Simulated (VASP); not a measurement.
# GaP (R-3m) in VASP: a series of runs

GaP is run at these levels: PBE; tasks: single point.

All numbers are computed with VASP 6.6.1; they aren't measurements. Logs are shortened: lines on timing, memory, paths and dates and some standing lists are left out, and cuts for length are marked.

## (1) The cell of the first run

It takes space group R-3m (No. 166, trigonal). Conventional cell: a = 3.643 Å, b = 3.643 Å, c = 19.617 Å, α = 90.00°, β = 90.00°, γ = 120.00°. Ga (site symmetry 3m) has 3 P at 2.28 Å and 1 Ga at 2.53 Å within 3.0 Å. P (site symmetry 3m) has 1 P at 2.26 Å and 3 Ga at 2.28 Å within 3.0 Å.

## (2) Single point, PBE (18.78 Å³/atom)

Input file INCAR:

```
ALGO = Normal ; EDIFF = 1E-6
ENCUT = 520 ; GGA = PE
ISIF = 2 ; ISMEAR = 0
LASPH = T ; LCHARG = T
LELF = T ; LREAL = F
LVHAR = T ; LWAVE = F
NBANDS = 26 ; NELM = 100
PREC = Accurate ; SIGMA = 0.05
```

Input file KPOINTS:

```
k-points
0
Gamma
  9 9 9
```

Input file POSCAR:

```
GaP
1.0
    1.8212582730      1.0515039541      6.5390457033
   -1.8212582730      1.0515039541      6.5390457033
    0.0000000000     -2.1030079084      6.5390457033
Ga P
2 2
Direct
    0.4355841032      0.4355841032      0.4355841032
    0.5644158968      0.5644158968      0.5644158968
    0.0575077006      0.0575077006      0.0575077006
    0.9424922994      0.9424922994      0.9424922994
```

Potentials or basis: VASP PAW PBE potentials, release 64 (Ga_d, P).

On the command line:

```sh
$ cat potpaw_PBE.64/Ga_d/POTCAR potpaw_PBE.64/P/POTCAR > POTCAR
$ mpirun -np 1 vasp_std > vasp.out
```

OUTCAR:

```text
EDIFF = 1E-6
   ENCUT = 520
   GGA = PE
   ISIF = 2
   ISMEAR = 0
   LASPH = T
   LREAL = F
   NELM = 100
   PREC = Accurate

 ion  position               nearest neighbor table
   1  0.436  0.436  0.436-   3 2.28   3 2.28   3 2.28   2 2.53
   2  0.564  0.564  0.564-   4 2.28   4 2.28   4 2.28   1 2.53
   3  0.058  0.058  0.058-   4 2.26   1 2.28   1 2.28   1 2.28
   4  0.942  0.942  0.942-   3 2.26   2 2.28   2 2.28   2 2.28

  LATTYP: Found a trigonal (rhomboedric) cell.
 ALAT       =     6.8688980901
 COS(alpha) =     0.8593955957

  Lattice vectors:

 A1 = (   1.8212582730,   1.0515039541,   6.5390457033)
 A2 = (  -1.8212582730,   1.0515039541,   6.5390457033)
 A3 = (   0.0000000000,  -2.1030079084,   6.5390457033)

Analysis of symmetry for initial positions (statically):
=====================================================================
 Subroutine PRICEL returns:
 Original cell was already a primitive cell.

 Routine SETGRP: Setting up the symmetry group for a
 trigonal (rhombohedral) supercell.

 Subroutine GETGRP returns: Found 12 space group operations
 (whereof 12 operations were pure point group operations)
 out of a pool of 12 trial point group operations.

The static configuration has the point symmetry D_3d.

Analysis of symmetry for dynamics (positions and initial velocities):
=====================================================================
 Subroutine PRICEL returns:
 Original cell was already a primitive cell.

 Routine SETGRP: Setting up the symmetry group for a
 trigonal (rhombohedral) supercell.

 Subroutine GETGRP returns: Found 12 space group operations
 (whereof 12 operations were pure point group operations)
 out of a pool of 12 trial point group operations.

The dynamic configuration has the point symmetry D_3d.

 Subroutine INISYM returns: Found 12 space group operations
 (whereof 12 operations are pure point group operations),
 and found     1 'primitive' translations

----------------------------------------------------------------------------------------

                                     Primitive cell

  volume of cell :      75.1360

  direct lattice vectors                    reciprocal lattice vectors
     1.821258273  1.051503954  6.539045703     0.274535472  0.158503129  0.050975838
    -1.821258273  1.051503954  6.539045703    -0.274535472  0.158503129  0.050975838
     0.000000000 -2.103007908  6.539045703     0.000000000 -0.317006258  0.050975838

  length of vectors
     6.868898090  6.868898090  6.868898090     0.321078656  0.321078656  0.321078656

  position of ions in fractional coordinates (direct lattice)
     0.435584103  0.435584103  0.435584103
     0.564415897  0.564415897  0.564415897
     0.057507701  0.057507701  0.057507701
     0.942492299  0.942492299  0.942492299

  ion indices of the primitive-cell ions
   primitive index   ion index
                 1           1
                 2           2
                 3           3
                 4           4

----------------------------------------------------------------------------------------

 KPOINTS: k-points

Automatic generation of k-mesh.
 Grid dimensions read from file:
 generate k-points for:    9    9    9

 Generating k-lattice:

  Cartesian coordinates                     Fractional coordinates (reciprocal lattice)
     0.030503941  0.017611459  0.005663982     0.111111111  0.000000000 -0.000000000
    -0.030503941  0.017611459  0.005663982     0.000000000  0.111111111 -0.000000000
     0.000000000 -0.035222918  0.005663982    -0.000000000 -0.000000000  0.111111111

  Length of vectors
     0.035675406  0.035675406  0.035675406

  Shift w.r.t. Gamma in fractional coordinates (k-lattice)
     0.000000000  0.000000000  0.000000000

 Subroutine IBZKPT returns following result:
 ===========================================

 Found     85 irreducible k-points:

 Following reciprocal coordinates:
            Coordinates               Weight
  0.000000  0.000000  0.000000      1.000000
  0.111111 -0.000000  0.000000      6.000000
  0.222222  0.000000 -0.000000      6.000000
  0.333333  0.000000 -0.000000      6.000000
  0.444444  0.000000 -0.000000      6.000000
  0.111111  0.111111  0.000000      6.000000
[... 16 lines left out ...]
 -0.333333  0.333333  0.000000      6.000000
  0.444444  0.444444 -0.000000      6.000000
 [... further k-points ...]
   k-points           NKPTS =     85   k-points in BZ     NKDIM =     85   number of bands    NBANDS=     26
   number of dos      NEDOS =    301   number of ions     NIONS =      4
   total plane-waves  NPLWV = 157464
   dimension x,y,z NGX =    54 NGY =   54 NGZ =   54
   dimension x,y,z NGXF=   108 NGYF=  108 NGZF=  108
   ions per type =               2   2
   NGX,Y,Z   is equivalent  to a cutoff of  13.07, 13.07, 13.07 a.u.
   NGXF,Y,Z  is equivalent  to a cutoff of  26.14, 26.14, 26.14 a.u.
 SYSTEM =  unknown system
[... 31 lines left out ...]
  Fermi-wavevector in a.u.,A,eV,Ry     =   1.281031  2.420798 22.327711  1.641040
  Thomas-Fermi vector in A             =   2.413424
   LORBIT       =      0    0 simple, 1 ext, 2 COOP (PROOUT), +10 PAW based schemes
   GGA     = PE    functional components
   LHFCALC =     F    Hartree Fock is set to
   AEXX    =    0.0000 exact exchange contribution
   IVDW    =     0    specifies the selected vdW correction
   LEPSILON=     F    determine dielectric tensor
   LRPA    =     F    only Hartree local field effects (RPA)
 non-spin polarized calculation
 Gauss-broadening in eV      SIGMA  =   0.05
  energy-cutoff  :      520.00
  volume of cell :       75.14
 maximum number of plane-waves:      2052
 NGX is ok and might be reduce to    54

 number of electron      36.0000001 magnetization

 Free energy of the ion-electron system (eV)
  ---------------------------------------------------
  ext. energy  EPLUGINS =         0.00000000
  ---------------------------------------------------
  free energy    TOTEN  =       -17.27550617 eV

  energy without entropy =      -17.27550617  energy(sigma->0) =      -17.27550617

 E-fermi :   6.1458     XC(G=0): -10.2004

 val. band max:        5.8851023871   @ k =   0.0000   0.0000   0.0000
 cond. band min:       6.3566390866   @ k =  -0.4444   0.4444   0.0000
 fundamental gap:      0.4715366995
 Fermi energy:         6.1458346976

 k-point     1 :       0.0000    0.0000    0.0000
  band No.  band energies     occupation
      1      -9.1908      2.00000
      2      -9.0800      2.00000
      3      -9.0800      2.00000
      4      -9.0733      2.00000
      5      -9.0733      2.00000
      6      -8.9792      2.00000
[... 18 lines left out ...]
     25      10.4691      0.00000
     26      14.5821      0.00000

 k-point     2 :       0.1111   -0.0000    0.0000
  band No.  band energies     occupation
      1      -9.1934      2.00000
      2      -9.1013      2.00000
      3      -9.0892      2.00000
      4      -9.0753      2.00000
      5      -9.0647      2.00000
      6      -8.9835      2.00000
[... 18 lines left out ...]
     25      10.9887      0.00000
     26      13.8857      0.00000

 k-point     3 :       0.2222    0.0000   -0.0000
  band No.  band energies     occupation
      1      -9.2136      2.00000
      2      -9.1405      2.00000
      3      -9.1052      2.00000
      4      -9.0654      2.00000
      5      -9.0431      2.00000
      6      -8.9944      2.00000
[... 18 lines left out ...]
     25      12.2250      0.00000
     26      13.0009      0.00000

 k-point     4 :       0.3333    0.0000   -0.0000
  band No.  band energies     occupation
      1      -9.2470      2.00000
      2      -9.1745      2.00000
      3      -9.1014      2.00000
      4      -9.0576      2.00000
      5      -9.0190      2.00000
      6      -9.0070      2.00000
[... 18 lines left out ...]
     25      13.0738      0.00000
     26      13.3306      0.00000
[... 496 lines left out ...]
      1      -9.2566      2.00000
      2      -9.1799      2.00000
      3      -9.1066      2.00000
      4      -9.0564      2.00000
      5      -9.0349      2.00000
      6      -8.9832      2.00000
[... 18 lines left out ...]
     25      13.9238      0.00000
     26      14.4576      0.00000

 k-point    23 :      -0.3333    0.3333    0.0000
  band No.  band energies     occupation
      1      -9.2603      2.00000
      2      -9.1770      2.00000
      3      -9.1056      2.00000
      4      -9.0480      2.00000
      5      -9.0479      2.00000
      6      -8.9687      2.00000
[... 18 lines left out ...]
     25      13.0909      0.00000
     26      14.5385      0.00000

 k-point    24 :       0.4444    0.4444   -0.0000
  band No.  band energies     occupation
      1      -9.2603      2.00000
      2      -9.1879      2.00000
      3      -9.1039      2.00000
      4      -9.0600      2.00000
      5      -9.0153      2.00000
      6      -9.0016      2.00000
[... 18 lines left out ...]
     25      14.4266      0.00000
     26      15.7755      0.00000

 [... further k-points ...]
[... 5 lines left out ...]
  --------------------------------------------------------------------------------------
  -------------------------------------------------------------------------------------
  Total        7.5718038      7.5718038     -0.5083356      0.0000000      0.0000000     -0.0000000
  in kB      161.4588537    161.4588537    -10.8395948      0.0000000      0.0000000     -0.0000000
  external PRESSURE =     104.0260375 kB  Pullay stress =       0.0000000 kB

 VOLUME and BASIS-vectors are now :
 -----------------------------------------------------------------------------
  energy-cutoff  :      520.00
  volume of cell :       75.14
      direct lattice vectors                 reciprocal lattice vectors
     1.821258273  1.051503954  6.539045703     0.274535472  0.158503129  0.050975838
    -1.821258273  1.051503954  6.539045703    -0.274535472  0.158503129  0.050975838
     0.000000000 -2.103007908  6.539045703     0.000000000 -0.317006258  0.050975838

 POSITION                                       TOTAL-FORCE (eV/Angst)
 -----------------------------------------------------------------------------------
      0.00000     -0.00000      8.54491         0.000000     -0.000000      0.787180
      0.00000     -0.00000     11.07222         0.000000      0.000000     -0.787180
      0.00000     -0.00000      1.12814         0.000000      0.000000     -0.919905
      0.00000     -0.00000     18.48900         0.000000     -0.000000      0.919905
 -----------------------------------------------------------------------------------
    total drift:                                0.000000      0.000000      0.000000

  FREE ENERGIE OF THE ION-ELECTRON SYSTEM (eV)
  ---------------------------------------------------
  free  energy   TOTEN  =       -17.2755061687 eV

  energy  without entropy=      -17.2755061686  energy(sigma->0) =      -17.27550617
```

Run time: 6.1 min. Hardware: 1 thread of AMD EPYC 9R45 (Zen 5), shared host; peak memory 0.44 GiB.

What came out:

- Free energy: -17.2755 eV
- Pressure: 10.4 GPa
- Largest force: 0.920 eV/Å
- Band gap on the k mesh: 0.47 eV (least direct gap 0.87 eV)

Forces on the atoms (eV/Å):
```
Ga   0.000  0.000  0.787
Ga   0.000  0.000 -0.787
P    0.000  0.000 -0.920
P    0.000  0.000  0.920
```

Levels at points of the mesh, in eV from the valence-band top:
```csv
k point,band 14,band 15,band 16,band 17,band 18,band 19,band 20,band 21,band 22,band 23
"(0.00, 0.00, 0.00)",-1.59,-1.59,-0.63,0.00,0.00,0.87,2.02,3.40,4.02,4.02
```

Caveat: the stress differs along the axes, from -1 to 16 GPa; semilocal functionals underestimate gaps, and a narrow one can read as zero.

## (3) Single point, PBE (19.91 Å³/atom)

This run uses another cell than the first one, of 19.91 Å³/atom.

Input file INCAR:

```
PREC = Accurate ; ENCUT = 520
EDIFF = 1E-6 ; ISMEAR = 0
SIGMA = 0.05 ; LREAL = F
LASPH = T ; NELM = 80
ALGO = Normal ; ISIF = 2
LWAVE = F ; LCHARG = F
GGA = PE ; NBANDS = 26
```

Input file KPOINTS:

```
Automatic mesh
0
Gamma
  9 9 9
```

Input file POSCAR:

```
GaP
1.0
    1.9072501042      1.1011513611      6.3188503993
   -1.9072501042      1.1011513611      6.3188503993
    0.0000000000     -2.2023027222      6.3188503992
Ga P
2 2
Direct
    0.4355841032      0.4355841032      0.4355841032
    0.5644158968      0.5644158968      0.5644158968
    0.0575077006      0.0575077006      0.0575077006
    0.9424922994      0.9424922994      0.9424922994
```

Potentials or basis: VASP PAW PBE potentials, release 64 (Ga_d, P).

On the command line:

```sh
$ cat potpaw_PBE.64/Ga_d/POTCAR potpaw_PBE.64/P/POTCAR > POTCAR
$ mpirun -np 1 vasp_std > vasp.out
```

Wall time 4.4 min (1 thread of AMD EPYC 9R14 (Zen 4), shared host); peak memory 0.39 GiB.

The run converged. Its results:

| Quantity | Value |
| --- | --- |
| Free energy | -17.6808 eV |
| Pressure | 4.3 GPa |
| Largest force | 0.097 eV/Å |
| Band gap on the k mesh | 0.88 eV (least direct gap 1.24 eV) |

Forces in eV/Å, atoms in the order of the input:
```
Ga   0.000  0.000  0.063
Ga   0.000  0.000 -0.063
P    0.000  0.000  0.097
P    0.000  0.000 -0.097
```

Stress tensor (GPa, compression positive):
```
4.12 0.00 0.00
0.00 4.12 0.00
0.00 0.00 4.78
```

Levels at points of the mesh, in eV from the valence-band top:
```
           k point  band 15  band 16  band 17  band 18  band 19  band 20  band 21  band 22
(0.00, 0.00, 0.00)    -1.88    -0.25     0.00     0.00     1.24     1.94     2.79     3.68
```

Caveat: the cell stands under pressure. A k mesh can miss the band edges.

## (4) Single point, PBE (19.91 Å³/atom)

This run uses another cell than the first one, of 19.91 Å³/atom.

Input file INCAR:

```
SYSTEM = GaP
ALGO = Normal
EDIFF = 1E-7
ENCUT = 520
GGA = PE
ISIF = 2
ISMEAR = 0
LASPH = .True.
LCHARG = .False.
LREAL = .False.
LWAVE = .False.
NBANDS = 26
NELM = 100
PREC = Accurate
SIGMA = 0.05
```

Input file KPOINTS:

```
k-points
0
Gamma
  9 9 9
  0 0 0
```

Input file POSCAR:

```
GaP
1.0
    1.8568215917      1.0720364458      6.6667322430
   -1.8568215917      1.0720364458      6.6667322430
    0.0000000000     -2.1440728917      6.6667322430
Ga P
2 2
Direct
    0.4355841032      0.4355841032      0.4355841032
    0.5644158968      0.5644158968      0.5644158968
    0.0575077006      0.0575077006      0.0575077006
    0.9424922994      0.9424922994      0.9424922994
```

On the command line:

```sh
$ cat potpaw_PBE.64/Ga_d/POTCAR potpaw_PBE.64/P/POTCAR > POTCAR
$ mpirun -np 1 vasp_std > vasp.out
```

It took 6.3 min on 1 thread of AMD EPYC 9R14 (Zen 4), shared host; peak memory 0.44 GiB.

The run converged. Its results:

```yaml
Free_energy: -17.4800 eV
Pressure: 4.5 GPa
Largest_force: 0.805 eV/Å
Band_gap_on_the_k_mesh: 0.56 eV (least direct gap 0.71 eV)
```

Forces in eV/Å, atoms in the order of the input:
```
Ga   0.000  0.000  0.539
Ga   0.000  0.000 -0.539
P    0.000  0.000 -0.805
P    0.000  0.000  0.805
```

Stress tensor (GPa, compression positive):
```
 9.52  0.00  0.00
 0.00  9.52  0.00
 0.00  0.00 -5.65
```

Levels at points of the mesh, in eV from the valence-band top:
```
           k point  band 14  band 15  band 16  band 17  band 18  band 19  band 20  band 21  band 22  band 23
(0.00, 0.00, 0.00)    -1.48    -1.48    -0.55     0.00     0.00     0.71     1.89     3.10     4.02     4.02
```

Caveat: the stress differs along the axes, from -6 to 10 GPa; semilocal functionals underestimate gaps, and a narrow one can read as zero. A k mesh can miss the band edges.

## (5) Single point, PBE (21.03 Å³/atom)

This run uses another cell than the first one, of 21.03 Å³/atom.

Input file INCAR:

```
SYSTEM = GaP
PREC = Accurate ; ENCUT = 520
EDIFF = 1E-6 ; ISMEAR = 0
SIGMA = 0.05 ; LREAL = .False.
LASPH = .True. ; NELM = 80
ALGO = Normal ; ISIF = 2
LWAVE = .False. ; LCHARG = .True.
GGA = PE ; LELF = .True.
LVHAR = .True. ; NBANDS = 26
```

Input file KPOINTS:

```
Automatic mesh
0
Gamma
  9 9 9
  0 0 0
```

Input file POSCAR:

```
GaP
1.0
    1.9686077406      1.1365762089      6.2651597546
   -1.9686077406      1.1365762089      6.2651597546
    0.0000000000     -2.2731524179      6.2651597546
Ga P
2 2
Direct
    0.4355841032      0.4355841032      0.4355841032
    0.5644158968      0.5644158968      0.5644158968
    0.0575077006      0.0575077006      0.0575077006
    0.9424922994      0.9424922994      0.9424922994
```

On the command line:

```sh
$ cat potpaw_PBE.64/Ga_d/POTCAR potpaw_PBE.64/P/POTCAR > POTCAR
$ mpirun -np 1 vasp_std > vasp.out
```

Run time: 4.6 min. Hardware: 1 thread of AMD EPYC 9R14 (Zen 4), shared host; peak memory 0.4 GiB.

Results (log left out):

| Quantity | Value |
| --- | --- |
| Free energy | -17.6858 eV |
| Pressure | 0.5 GPa |
| Largest force | 0.526 eV/Å |
| Band gap on the k mesh | 0.80 eV (least direct gap 0.84 eV) |

Forces in eV/Å, atoms in the order of the input:
```
Ga   0.000  0.000 -0.278
Ga   0.000  0.000  0.278
P    0.000  0.000  0.526
P    0.000  0.000 -0.526
```

Stress tensor (GPa, compression positive):
```
-2.06  0.00  0.00
 0.00 -2.06  0.00
 0.00  0.00  5.64
```

Levels at points of the mesh, in eV from the valence-band top:
| k point | band 16 | band 17 | band 18 | band 19 | band 20 | band 21 |
| --- | --- | --- | --- | --- | --- | --- |
| (0.00, 0.00, 0.00) | -0.21 | 0.00 | 0.00 | 0.85 | 1.62 | 3.04 |

Caveat: the stress differs along the axes, from -2 to 6 GPa.

## (6) Single point, PBE (21.03 Å³/atom)

This run uses another cell than the first one, of 21.03 Å³/atom.

Input file INCAR:

```
SYSTEM = GaP
  PREC = Accurate
  ENCUT = 520
  EDIFF = 1E-6
  ISMEAR = 0
  SIGMA = 0.05
  LREAL = .False.
  LASPH = .True.
  NELM = 60
  ALGO = Normal
  ISIF = 2
  LWAVE = .False.
  LCHARG = .False.
  GGA = PE
  NBANDS = 26
```

Input file KPOINTS:

```
regular mesh
0
Gamma
  9 9 9
  0 0 0
```

Input file POSCAR:

```
GaP
1.0
    2.0220660515      1.1674403791      5.9382687757
   -2.0220660515      1.1674403791      5.9382687757
    0.0000000000     -2.3348807583      5.9382687757
Ga P
2 2
Direct
    0.4355841032      0.4355841032      0.4355841032
    0.5644158968      0.5644158968      0.5644158968
    0.0575077006      0.0575077006      0.0575077006
    0.9424922994      0.9424922994      0.9424922994
```

Potentials or basis: VASP PAW PBE potentials, release 64 (Ga_d, P).

On the command line:

```sh
$ cat potpaw_PBE.64/Ga_d/POTCAR potpaw_PBE.64/P/POTCAR > POTCAR
$ mpirun -np 1 vasp_std > vasp.out
```

Wall time 3.8 min (1 thread of AMD EPYC 9R14 (Zen 4), shared host); peak memory 0.38 GiB.

The run converged. Its results:

```yaml
Free_energy: -17.2232 eV
Pressure: 3.1 GPa
Largest_force: 2.234 eV/Å
Band_gap_on_the_k_mesh: 0.19 eV (least direct gap 0.27 eV)
```

Forces on the atoms (eV/Å):
```
Ga   0.000  0.000 -1.118
Ga   0.000  0.000  1.118
P    0.000  0.000  2.234
P    0.000  0.000 -2.234
```

Stress tensor (GPa, compression positive):
```
-5.50  0.00  0.00
 0.00 -5.50  0.00
 0.00  0.00 20.22
```

Levels at points of the mesh, in eV from the valence-band top:
| k point | band 14 | band 15 | band 16 | band 17 | band 18 | band 19 | band 20 | band 21 | band 22 | band 23 |
| --- | --- | --- | --- | --- | --- | --- | --- | --- | --- | --- |
| (0.00, 0.00, 0.00) | -2.46 | -2.46 | -0.27 | 0.00 | 0.00 | 0.31 | 1.35 | 3.09 | 3.09 | 3.95 |

Caveat: the stress differs along the axes, from -6 to 20 GPa; semilocal functionals underestimate gaps, and a narrow one can read as zero; forces of over 1 eV/Å act on the atoms, so gaps and moduli don't describe the material at rest.

## (7) Summary

| cell | gap on the mesh (eV) | pressure (GPa) | largest force (eV/Å) |
| --- | --- | --- | --- |
| a = 6.869 Å, angles 30.8°, 4 atoms | 0.47 | 10.4 | 0.92 |
| a = 6.692 Å, angles 33.1°, 4 atoms | 0.88 | 4.3 | 0.10 |
| a = 7.003 Å, angles 30.8°, 4 atoms | 0.56 | 4.5 | 0.81 |
| a = 6.665 Å, angles 34.4°, 4 atoms | 0.80 | 0.5 | 0.53 |
| a = 6.381 Å, angles 37.0°, 4 atoms | 0.19 | 3.1 | 2.23 |

Alike in all rows: task single point; level PBE; potentials or basis VASP PAW PBE potentials, release 64 (Ga_d, P); no spin polarisation; k mesh 9 × 9 × 9; cutoff (eV) 520; smearing gaussian 0.05 eV.

Caveats: semilocal functionals underestimate gaps, and a narrow one can read as zero (at least some runs); the stress differs along the axes, from -1 to 16 GPa (at least some runs); the cell stands under pressure (at least some runs); the stress differs along the axes, from -6 to 10 GPa (at least some runs); the stress differs along the axes, from -2 to 6 GPa (at least some runs); the stress differs along the axes, from -6 to 20 GPa (at least some runs); forces of over 1 eV/Å act on the atoms, so gaps and moduli don't describe the material at rest (at least some runs).

Total energies depend on the potentials used, so only differences within one code and one set of settings carry meaning.
